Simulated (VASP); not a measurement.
Write the native input for VASP 6.6.1 that does the following.

```yaml
Task: single point
Functional: RPBE
Dispersion: D3(BJ)
Potentials_or_basis: VASP PAW PBE potentials, release 64 (B, N)
Cutoff: 520 eV
k_mesh: 12 × 12 × 12
Occupations: gaussian, width 0.01 eV
Spin: no spin polarisation
Dipole_correction: no
Further_INCAR_settings: ALGO = Normal; EDIFF = 1e-06; NBANDS = 11
```

The structure of BN lies in POSCAR:

```
BN
1.0
    2.4902264169      0.0022634038     -0.2362181539
   -1.2358622829      2.1619168260      0.2362028821
   -0.9516255296     -0.8940193700      3.1918332104
B N
1 1
Direct
    0.9912911389      0.9915497733     -0.0057730878
    0.6568578611      0.3243342267      0.9925780878
```

One way to write it, as run:

INCAR

```
  PREC = Accurate
  ENCUT = 520
  EDIFF = 1E-6
  ISMEAR = 0
  SIGMA = 0.01
  LREAL = False
  LASPH = True
  NELM = 60
  ALGO = Normal
  ISIF = 2
  LWAVE = False
  LCHARG = False
  GGA = RP
  IVDW = 12
  NBANDS = 11
```

KPOINTS

```
regular mesh
0
Gamma
  12 12 12
```

Potentials or basis: VASP PAW PBE potentials, release 64 (B, N).

Command:

```bash
$ cat potpaw_PBE.64/B/POTCAR potpaw_PBE.64/N/POTCAR > POTCAR
$ mpirun -np 1 vasp_std > vasp.out
```

Results of the run:

```json
{
 "Pressure": "0.0 GPa",
 "Band gap on the k mesh": "4.19 eV (least direct gap 4.79 eV)",
 "Dispersion energy per atom": "-0.448 eV"
}
```

Caveat: the PAW data sets were made with another functional, which shifts forces and pressure a little.

Run time: 2.1 min on 1 thread of Intel(R) Xeon(R) Platinum 8259CL CPU @ 2.50GHz (Skylake/Cascade Lake) (shared host), peak memory 0.21 GiB.
